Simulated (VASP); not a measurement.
# TaAs (I4_1md) in VASP: settings compared, part 2 of 3

VASP 6.6.1.

**3. Single point, PBE+D4**

This run uses another cell than the first one, of 17.22 Å³/atom.

File INCAR:

```
ALGO = Normal
EDIFF = 1E-6
ENCUT = 520
GGA = PE
ISIF = 2
ISMEAR = -1
IVDW = 13
LASPH = True
LCHARG = False
LREAL = False
LWAVE = False
NBANDS = 24
NELM = 80
PREC = Accurate
SIGMA = 0.05
```

File KPOINTS:

```
k-points
0
Gamma
  11 11 11
```

File POSCAR:

```
TaAs
1.0
   -1.7212340204      1.7212340204      5.8135556087
    1.7212340204     -1.7212340204      5.8135556087
    1.7212340204      1.7212340204     -5.8135556087
Ta As
2 2
Direct
    0.5003174433      0.5003174433      0.0000000000
    0.2503174433      0.7503174433      0.5000000000
    0.0822819767      0.0822819767      0.0000000000
    0.8322819767      0.3322819767      0.5000000000
```

Potentials or basis: VASP PAW PBE potentials, release 64 (Ta_pv, As).

The run is started by

```
$ cat potpaw_PBE.64/Ta_pv/POTCAR potpaw_PBE.64/As/POTCAR > POTCAR
$ mpirun -np 1 vasp_std > vasp.out
```

OUTCAR:

```text
EDIFF = 1E-6
   ENCUT = 520
   GGA = PE
   ISIF = 2
   ISMEAR = -1
   IVDW = 13
   LASPH = True
   LREAL = False
   NELM = 80
   PREC = Accurate

 ion  position               nearest neighbor table
   1  0.500  0.500  0.000-   4 2.60   4 2.60   3 2.61   3 2.61   3 2.61   3 2.61   2 3.38   2 3.38
                             2 3.38   2 3.38
   2  0.250  0.750  0.500-   3 2.60   3 2.60   4 2.61   4 2.61   4 2.61   4 2.61   1 3.38   1 3.38
                             1 3.38   1 3.38
   3  0.082  0.082  0.000-   2 2.60   2 2.60   1 2.61   1 2.61   1 2.61   1 2.61
   4  0.832  0.332  0.500-   1 2.60   1 2.60   2 2.61   2 2.61   2 2.61   2 2.61

  LATTYP: Found a body centered tetragonal cell.
 ALAT       =     3.4424680408
 C/A-ratio  =     3.3775509546

  Lattice vectors:

 A1 = (  -1.7212340204,   1.7212340204,   5.8135556087)
 A2 = (   1.7212340204,  -1.7212340204,   5.8135556087)
 A3 = (   1.7212340204,   1.7212340204,  -5.8135556087)

Analysis of symmetry for initial positions (statically):
=====================================================================
 Subroutine PRICEL returns:
 Original cell was already a primitive cell.

 Routine SETGRP: Setting up the symmetry group for a
 body centered tetragonal supercell.

 Subroutine GETGRP returns: Found  8 space group operations
 (whereof  4 operations were pure point group operations)
 out of a pool of 16 trial point group operations.

The static configuration has the point symmetry C_2v.
 The point group associated with its full space group is C_4v.

Analysis of symmetry for dynamics (positions and initial velocities):
=====================================================================
 Subroutine PRICEL returns:
 Original cell was already a primitive cell.

 Routine SETGRP: Setting up the symmetry group for a
 body centered tetragonal supercell.

 Subroutine GETGRP returns: Found  8 space group operations
 (whereof  4 operations were pure point group operations)
 out of a pool of 16 trial point group operations.

[... 124 lines left out ...]
     AMIX     =   0.40;   BMIX     =  1.00
     AMIX_MAG =   1.60;   BMIX_MAG =  1.00
  volume/ion in A,a.u.               =      17.22       116.23
  Fermi-wavevector in a.u.,A,eV,Ry     =   1.267839  2.395869 21.870235  1.607417
  Thomas-Fermi vector in A             =   2.400966
   LORBIT       =      0    0 simple, 1 ext, 2 COOP (PROOUT), +10 PAW based schemes
   GGA     = PE    functional components
   LHFCALC =     F    Hartree Fock is set to
   AEXX    =    0.0000 exact exchange contribution
   IVDW    =    13    specifies the selected vdW correction
   LEPSILON=     F    determine dielectric tensor
   LRPA    =     F    only Hartree local field effects (RPA)
 non-spin polarized calculation
  energy-cutoff  :      520.00
  volume of cell :       68.89
 maximum number of plane-waves:      1873
   NGX = 23   NGY = 23   NGZ = 23

 number of electron      32.0000002 magnetization

 Free energy of the ion-electron system (eV)
  ---------------------------------------------------
  ext. energy  EPLUGINS =         0.00000000
  ---------------------------------------------------
  free energy    TOTEN  =       -35.09366333 eV

  energy without entropy =      -35.08903525  energy(sigma->0) =      -35.09134929

 E-fermi :   7.0697     XC(G=0): -11.9587

 val. band max:        7.0467251812   @ k =  -0.0909  -0.4545   0.0909
 cond. band min:       7.0814992867   @ k =  -0.0909  -0.4545   0.0909
 fundamental gap:      0.0347741055
 Fermi energy:         7.0697370147

 k-point     1 :       0.0000    0.0000    0.0000
  band No.  band energies     occupation
      1     -27.8860      2.00000
      2     -27.8446      2.00000
      3     -27.8446      2.00000
      4     -27.6928      2.00000
      5     -27.6928      2.00000
      6     -27.6329      2.00000
[... 637 lines left out ...]
     23      11.1575      0.00000
     24      12.5565      0.00000

 [... further k-points ...]

------------------------ aborting loop because EDIFF is reached ----------------------------------------

  DFT-D4 for vdW energy calculation

  Edisp (eV):   -1.71332

  FORCE on cell =-STRESS in cart. coord.  units (eV):
  Direction    XX          YY          ZZ          XY          YZ          ZX
  --------------------------------------------------------------------------------------
  -------------------------------------------------------------------------------------
  Total       0.22786     0.22786     0.17262     0.00000     0.00000     0.00000
  in kB       5.29909     5.29909     4.01436     0.00000     0.00000     0.00000
  external pressure =        4.87 kB  Pullay stress =        0.00 kB

 VOLUME and BASIS-vectors are now :
 -----------------------------------------------------------------------------
  energy-cutoff  :      520.00
  volume of cell :       68.89
      direct lattice vectors                 reciprocal lattice vectors
    -1.721234020  1.721234020  5.813555609     0.000000000  0.290489262  0.086005886
     1.721234020 -1.721234020  5.813555609     0.290489262  0.000000000  0.086005886
     1.721234020  1.721234020 -5.813555609     0.290489262  0.290489262  0.000000000

 POSITION                                       TOTAL-FORCE (eV/Angst)
 -----------------------------------------------------------------------------------
      0.00000      0.00000      5.81725        -0.000000      0.000000      0.000852
      1.72123     -0.00000      2.91047         0.000000     -0.000000      0.000852
      0.00000      0.00000      0.95670         0.000000     -0.000000     -0.000852
      0.00000      1.72123      3.86348        -0.000000      0.000000     -0.000852
 -----------------------------------------------------------------------------------
    total drift:                                0.000000      0.000000      0.000194

  FREE ENERGIE OF THE ION-ELECTRON SYSTEM (eV)
  ---------------------------------------------------
  free  energy   TOTEN  =       -36.8069786177 eV

  energy  without entropy=      -36.8023505381  energy(sigma->0) =      -36.80466458
```

OSZICAR:

```text
N       E                     dE             d eps       ncg     rms          rms(c)
DAV:   1     0.237081950816E+03    0.23708E+03   -0.16398E+04  6048   0.129E+03
DAV:   2    -0.274109833188E+02   -0.26449E+03   -0.25372E+03  7104   0.348E+02
DAV:   3    -0.367276733143E+02   -0.93167E+01   -0.91048E+01  7920   0.596E+01
DAV:   4    -0.368495399396E+02   -0.12187E+00   -0.12174E+00  6824   0.692E+00
DAV:   5    -0.368509669136E+02   -0.14270E-02   -0.14266E-02  7952   0.669E-01    0.215E+01
DAV:   6    -0.351988591896E+02    0.16521E+01   -0.39884E+00  7224   0.126E+01    0.915E+00
DAV:   7    -0.351089742427E+02    0.89885E-01   -0.41383E-01  8000   0.415E+00    0.270E+00
DAV:   8    -0.350937672353E+02    0.15207E-01   -0.32757E-02  6864   0.880E-01    0.237E-01
DAV:   9    -0.350936443194E+02    0.12292E-03   -0.27146E-03  7600   0.287E-01    0.120E-01
DAV:  10    -0.350936719306E+02   -0.27611E-04   -0.30768E-04  7192   0.139E-01    0.189E-02
DAV:  11    -0.350936667991E+02    0.51316E-05   -0.12736E-05  7768   0.242E-02    0.120E-02
DAV:  12    -0.350936632325E+02    0.35666E-05   -0.46677E-06  7344   0.161E-02    0.169E-03
DAV:  13    -0.350936633271E+02   -0.94666E-07   -0.16993E-07  4024   0.290E-03
   1 F= -.36806979E+02 E0= -.36804665E+02  d E =-.462808E-02
```

Run time: 3.7 min. Hardware: 1 thread of AMD EPYC 9R45 (Zen 5), shared host; peak memory 0.41 GiB.

Results:

```
Free energy                : -36.8070 eV
Pressure                   : 0.5 GPa
Band gap on the k mesh     : zero (bands 16 and 17 overlap by 0.02 eV)
Dispersion energy per atom : -0.428 eV
```

Stress tensor (GPa, compression positive):
```
0.53 0.00 0.00
0.00 0.53 0.00
0.00 0.00 0.40
```

Caveat: spin-orbit coupling is left out, which moves the levels of the heavy elements.

**4. Single point, LDA+U**

File INCAR:

```
SYSTEM = TaAs
ALGO = Normal
EDIFF = 1E-6
ENCUT = 520
GGA = CA
ISIF = 2
ISMEAR = -1
LASPH = .True.
LCHARG = .False.
LDAU = .True.
LDAUJ = 0 0
LDAUL = 2 -1
LDAUPRINT = 1
LDAUTYPE = 2
LDAUU = 2 0
LMAXMIX = 4
LREAL = .False.
LWAVE = .False.
NBANDS = 24
NELM = 150
PREC = Accurate
SIGMA = 0.05
```

File KPOINTS:

```
k-points
0
Gamma
  11 11 11
  0 0 0
```

File POSCAR:

```
TaAs
1.0
   -1.7218133622      1.7218133622      5.8679415361
    1.7218133622     -1.7218133622      5.8679415361
    1.7218133622      1.7218133622     -5.8679415361
Ta As
2 2
Direct
    0.4999673000      0.4999673000      0.0000000000
    0.2499673000      0.7499673000      0.5000000000
    0.0826321200      0.0826321200      0.0000000000
    0.8326321200      0.3326321200      0.5000000000
```

Potentials or basis: VASP PAW LDA potentials, release 64 (Ta_pv, As).

The run is started by

```
$ cat potpaw_LDA.64/Ta_pv/POTCAR potpaw_LDA.64/As/POTCAR > POTCAR
$ mpirun -np 1 vasp_std > vasp.out
```

Run time: 4.2 min. Hardware: 1 thread of Intel Xeon Platinum 8488C (Sapphire Rapids), shared host; peak memory 0.39 GiB.

It converged, with:

```yaml
Free_energy: -35.2294 eV
Pressure: -3.5 GPa
Largest_force: 0.021 eV/Å
Band_gap_on_the_k_mesh: zero (bands 16 and 17 overlap by 0.01 eV)
```

Forces on the atoms (eV/Å):
```
Ta   0.000  0.000  0.021
Ta   0.000  0.000  0.021
As   0.000  0.000 -0.021
As   0.000  0.000 -0.021
```

Stress tensor (GPa, compression positive):
```
-3.39  0.00  0.00
 0.00 -3.39  0.00
 0.00  0.00 -3.82
```

Levels at points of the mesh, in eV from the Fermi level:
```tsv
k point	band 13	band 14	band 15	band 16	band 17	band 18	band 19	band 20
(0.00, 0.00, 0.00)	-2.34	-1.96	-1.68	-1.68	0.94	1.60	2.27	3.06
```

Eigenvalues of the final occupation matrices:
```csv
site,spin,trace,eigenvalues
site 1 d,1,1.19,0.22 0.24 0.24 0.25 0.25
site 1 d,2,1.19,0.22 0.24 0.24 0.25 0.25
site 2 d,1,1.19,0.22 0.24 0.24 0.25 0.25
site 2 d,2,1.19,0.22 0.24 0.24 0.25 0.25
```

Caveat: the cell stands under tension; spin-orbit coupling is left out, which moves the levels of the heavy elements; U without spin polarisation on a metal has little footing; the U is typed as a test and isn't derived for this compound.

**5. Single point, LDA+U**

File INCAR:

```
SYSTEM = TaAs
PREC     = Accurate       ! precision mode
ENCUT    = 520            ! plane-wave cutoff, eV
EDIFF    = 1E-7           ! SCF threshold, eV
ISMEAR   = -1             ! smearing method
SIGMA    = 0.05           ! smearing width, eV
LREAL    = .False.        ! projectors in reciprocal space
LASPH    = .True.         ! aspherical terms in the spheres
NELM     = 150            ! most SCF steps
ALGO     = Normal         ! electronic algorithm
ISIF     = 2              ! what is computed and relaxed
LWAVE    = .False.        ! write WAVECAR
LCHARG   = .False.        ! write CHGCAR
LMAXMIX  = 4              ! l up to which the mixer works
LDAU     = .True.         ! DFT+U
LDAUTYPE = 2            
LDAUL    = 2 -1           ! shell
LDAUU    = 3 0            ! U, eV
LDAUJ    = 0 0          
LDAUPRINT= 1            
NBANDS   = 24             ! bands
```

File KPOINTS:

```
regular mesh
0
Gamma
  11 11 11
  0 0 0
```

POSCAR is that of step 4.

The run is started by

```
$ cat potpaw_LDA.64/Ta_pv/POTCAR potpaw_LDA.64/As/POTCAR > POTCAR
$ mpirun -np 1 vasp_std > vasp.out
```

Wall time 4.3 min (1 thread of Intel Xeon Platinum 8488C (Sapphire Rapids), shared host); peak memory 0.39 GiB.

Results (log left out):

- Free energy: -33.4252 eV
- Pressure: -1.9 GPa
- Largest force: 0.021 eV/Å
- Band gap on the k mesh: zero (bands 16 and 17 overlap by 0.03 eV)

Forces on the atoms (eV/Å):
```
Ta   0.000  0.000  0.021
Ta   0.000  0.000  0.021
As   0.000  0.000 -0.021
As   0.000  0.000 -0.021
```

Stress tensor (GPa, compression positive):
```
-1.75  0.00  0.00
 0.00 -1.75  0.00
 0.00  0.00 -2.32
```

Levels at points of the mesh, in eV from the Fermi level:
```csv
k point,band 13,band 14,band 15,band 16,band 17,band 18,band 19,band 20
"(0.00, 0.00, 0.00)",-2.36,-1.97,-1.72,-1.72,0.95,1.62,2.24,3.04
```

Eigenvalues of the final occupation matrices:
```tsv
site	spin	trace	eigenvalues
site 1 d	1	1.17	0.22 0.23 0.24 0.24 0.24
site 1 d	2	1.17	0.22 0.23 0.24 0.24 0.24
site 2 d	1	1.17	0.22 0.23 0.24 0.24 0.24
site 2 d	2	1.17	0.22 0.23 0.24 0.24 0.24
```

Caveat: spin-orbit coupling is left out, which moves the levels of the heavy elements; U without spin polarisation on a metal has little footing; the U is typed as a test and isn't derived for this compound.

[end of part 2 of 3]

The gap in the log of VASP goes by the Fermi energy; the results here count the filled bands.